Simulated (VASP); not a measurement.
# Li in VASP: further runs, part 2 of 2

VASP 6.6.1.

## 5. Single point, PBEsol (strained)

The input, INCAR:

```
SYSTEM = Li
PREC     = Accurate       ! precision mode
ENCUT    = 520            ! plane-wave cutoff, eV
EDIFF    = 1E-7           ! SCF threshold, eV
ISMEAR   = 0              ! smearing method
SIGMA    = 0.1            ! smearing width, eV
LREAL    = .False.        ! projectors in reciprocal space
LASPH    = .True.         ! aspherical terms in the spheres
NELM     = 60             ! most SCF steps
ALGO     = Fast           ! electronic algorithm
ISIF     = 2              ! what is computed and relaxed
LWAVE    = .False.        ! write WAVECAR
LCHARG   = .False.        ! write CHGCAR
GGA      = PS             ! functional
NBANDS   = 12             ! bands
```

The input, KPOINTS:

```
Automatic mesh
0
Gamma
  15 15 15
  0 0 0
```

The input, POSCAR:

```
Li
1.0
    1.5211480203      0.8782352190      8.1276004810
   -1.5211480203      0.8782352190      8.1276004810
    0.0000000000     -1.7564704380      8.1276004810
Li
3
Direct
    0.0000000000      0.0000000000      0.0000000000
    0.2252279822      0.2252279822      0.2252279822
    0.7747720178      0.7747720178      0.7747720178
```

Potentials or basis: VASP PAW PBE potentials, release 64 (Li_sv).

On the command line:

```sh
$ cat potpaw_PBE.64/Li_sv/POTCAR > POTCAR
$ mpirun -np 1 vasp_std > vasp.out
```

OUTCAR:

```text
SYSTEM = Li
   PREC = Accurate
   ENCUT = 520
   EDIFF = 1E-7
   ISMEAR = 0
   LREAL = .False.
   LASPH = .True.
   NELM = 60
   ISIF = 2
   GGA = PS

 ion  position               nearest neighbor table
   1  0.000  0.000  0.000-
   2  0.225  0.225  0.225-
   3  0.775  0.775  0.775-

  LATTYP: Found a trigonal (rhomboedric) cell.
 ALAT       =     8.3152316852
 COS(alpha) =     0.9330694737

  Lattice vectors:

 A1 = (   1.5211480203,   0.8782352190,   8.1276004810)
 A2 = (  -1.5211480203,   0.8782352190,   8.1276004810)
 A3 = (   0.0000000000,  -1.7564704380,   8.1276004810)

Analysis of symmetry for initial positions (statically):
=====================================================================
 Subroutine PRICEL returns:
 Original cell was already a primitive cell.

 Routine SETGRP: Setting up the symmetry group for a
 trigonal (rhombohedral) supercell.

 Subroutine GETGRP returns: Found 12 space group operations
 (whereof 12 operations were pure point group operations)
 out of a pool of 12 trial point group operations.

The static configuration has the point symmetry D_3d.

Analysis of symmetry for dynamics (positions and initial velocities):
=====================================================================
 Subroutine PRICEL returns:
 Original cell was already a primitive cell.

 Routine SETGRP: Setting up the symmetry group for a
 trigonal (rhombohedral) supercell.

 Subroutine GETGRP returns: Found 12 space group operations
 (whereof 12 operations were pure point group operations)
 out of a pool of 12 trial point group operations.

The dynamic configuration has the point symmetry D_3d.

 Subroutine INISYM returns: Found 12 space group operations
 (whereof 12 operations are pure point group operations),
 and found     1 'primitive' translations

----------------------------------------------------------------------------------------

                                     Primitive cell

  volume of cell :      65.1472

  direct lattice vectors                    reciprocal lattice vectors
     1.521148020  0.878235219  8.127600481     0.328699110  0.189774519  0.041012515
[... 124 lines left out ...]
 maximum number of plane-waves:      1777
 NGX is ok and might be reduce to    64

 number of electron       8.9999997 magnetization

 Free energy of the ion-electron system (eV)
  ---------------------------------------------------
  ext. energy  EPLUGINS =         0.00000000
  ---------------------------------------------------
  free energy    TOTEN  =        -5.86415521 eV

  energy without entropy =       -5.85697760  energy(sigma->0) =       -5.86056640

 E-fermi :   0.4634     XC(G=0):  -6.8500

 val. band max:        0.4532386277   @ k =  -0.1333   0.2667   0.1333
 cond. band min:       0.4671016841   @ k =  -0.2667   0.2667   0.0000
 fundamental gap:      0.0138630564
 Fermi energy:         0.4634321563

 k-point     1 :       0.0000    0.0000    0.0000
  band No.  band energies     occupation
      1     -45.6320      2.00000
      2     -45.6286      2.00000
      3     -45.5444      2.00000
      4      -3.0228      2.00000
      5      -1.3508      2.00000
      6      -1.2971      2.00000
      7       4.6765      0.00000
      8       5.0485      0.00000
      9      12.7016      0.00000
     10      13.6264      0.00000
     11      13.6279      0.00000
     12      13.6501      0.00000
[... 331 lines left out ...]
 k-point    24 :       0.2000    0.1333   -0.0000
  band No.  band energies     occupation
      1     -45.6281      2.00000
      2     -45.6251      2.00000
      3     -45.5407      2.00000
      4      -2.4921      2.00000
      5      -1.1399      2.00000
      6      -0.3919      2.00000
      7       4.4349      0.00000
      8       6.0385      0.00000
      9      10.2939      0.00000
     10      10.5305      0.00000
     11      10.9768      0.00000
     12      11.9859      0.00000

 [... further k-points ...]

------------------------ aborting loop because EDIFF is reached ----------------------------------------

  FORCE on cell =-STRESS in cart. coord.  units (eV):
  Direction    XX          YY          ZZ          XY          YZ          ZX
  --------------------------------------------------------------------------------------
  -------------------------------------------------------------------------------------
  Total       -0.1118745     -0.1118745     -0.8825497     -0.0000000      0.0000000      0.0000000
  in kB       -2.7513500     -2.7513500    -21.7047029     -0.0000000      0.0000000      0.0000000
  external PRESSURE =      -9.0691343 kB  Pullay stress =       0.0000000 kB

 VOLUME and BASIS-vectors are now :
 -----------------------------------------------------------------------------
  energy-cutoff  :      520.00
  volume of cell :       65.15
      direct lattice vectors                 reciprocal lattice vectors
     1.521148020  0.878235219  8.127600481     0.328699110  0.189774519  0.041012515
    -1.521148020  0.878235219  8.127600481    -0.328699110  0.189774519  0.041012515
     0.000000000 -1.756470438  8.127600481     0.000000000 -0.379549039  0.041012515

 POSITION                                       TOTAL-FORCE (eV/Angst)
 -----------------------------------------------------------------------------------
      0.00000      0.00000      0.00000        -0.000000      0.000000      0.000000
      0.00000      0.00000      5.49169         0.000000     -0.000000     -0.093545
      0.00000      0.00000     18.89111         0.000000      0.000000      0.093545
 -----------------------------------------------------------------------------------
    total drift:                               -0.000000     -0.000000      0.000000

  FREE ENERGIE OF THE ION-ELECTRON SYSTEM (eV)
  ---------------------------------------------------
  free  energy   TOTEN  =        -5.8641552055 eV

  energy  without entropy=       -5.8569775963  energy(sigma->0) =       -5.86056640
```

stdout:

```text
POSCAR found type information on POSCAR Li
 POSCAR found :  1 types and       3 ions
 scaLAPACK will be used
 -----------------------------------------------------------------------------
|                                                                             |
|                                                                             |
|     You enforced a specific xc type in the INCAR file but a different       |
|     I HOPE YOU KNOW WHAT YOU ARE DOING!                                     |
|                                                                             |
 -----------------------------------------------------------------------------

 LDA part: xc-table for (Slater+PW92), standard interpolation
 POSCAR, INCAR and KPOINTS ok, starting setup
 FFT: planning ... GRIDC
 FFT: planning ... GRID_SOFT
 FFT: planning ... GRID
 WAVECAR not read
 entering main loop
WARNING in EDDRMM: call to ZHEGV failed, returncode =   8  4      9
```

Wall time 31 min (1 thread of Intel Xeon Platinum 8375C at 2.90GHz (Ice Lake), shared host); peak memory 0.61 GiB.

Results:

```
Free energy            : -5.8642 eV
Largest force          : 0.094 eV/Å
Band gap on the k mesh : zero (an odd number of electrons rules out a gap without spin polarisation)
```

Forces on the atoms (eV/Å):
```
Li   0.000  0.000  0.000
Li   0.000  0.000 -0.094
Li   0.000  0.000  0.094
```

Caveat: the cell differs from its parent crystal (strained); the cutoff is under 1.25 times the usual one of these potentials, so pressure, stress and relaxed cells hold a basis-set (Pulay) error; the PAW data sets were made with another functional, which shifts forces and pressure a little.

## 6. Summary

| cell | further INCAR settings | gap on the mesh (eV) | largest force (eV/Å) |
| --- | --- | --- | --- |
| a = 7.635 Å, angles 22.6°, 3 atoms, atomic positions A | ALGO = Fast; EDIFF = 1e-07; NBANDS = 12 | none | 0.10 |
| a = 7.456 Å, angles 24.3°, 3 atoms, atomic positions B | ALGO = Fast; EDIFF = 1e-06; NBANDS = 12 | none | 0.21 |
| a = 8.283 Å, angles 21.1°, 3 atoms, atomic positions C | ALGO = Fast; EDIFF = 1e-07; NBANDS = 12 | none | 0.07 |
| a = 8.315 Å, angles 21.1°, 3 atoms, atomic positions D | ALGO = Fast; EDIFF = 1e-07; NBANDS = 12 | none | 0.09 |

Alike in all rows: task single point; level PBEsol; potentials or basis VASP PAW PBE potentials, release 64 (Li_sv); no spin polarisation; k mesh 15 × 15 × 15; cutoff (eV) 520; smearing gaussian 0.1 eV.

Caveats: the cutoff is under 1.25 times the usual one of these potentials, so pressure, stress and relaxed cells hold a basis-set (Pulay) error; the PAW data sets were made with another functional, which shifts forces and pressure a little.

Total energies depend on the potentials used, so only differences within one code and one set of settings carry meaning.
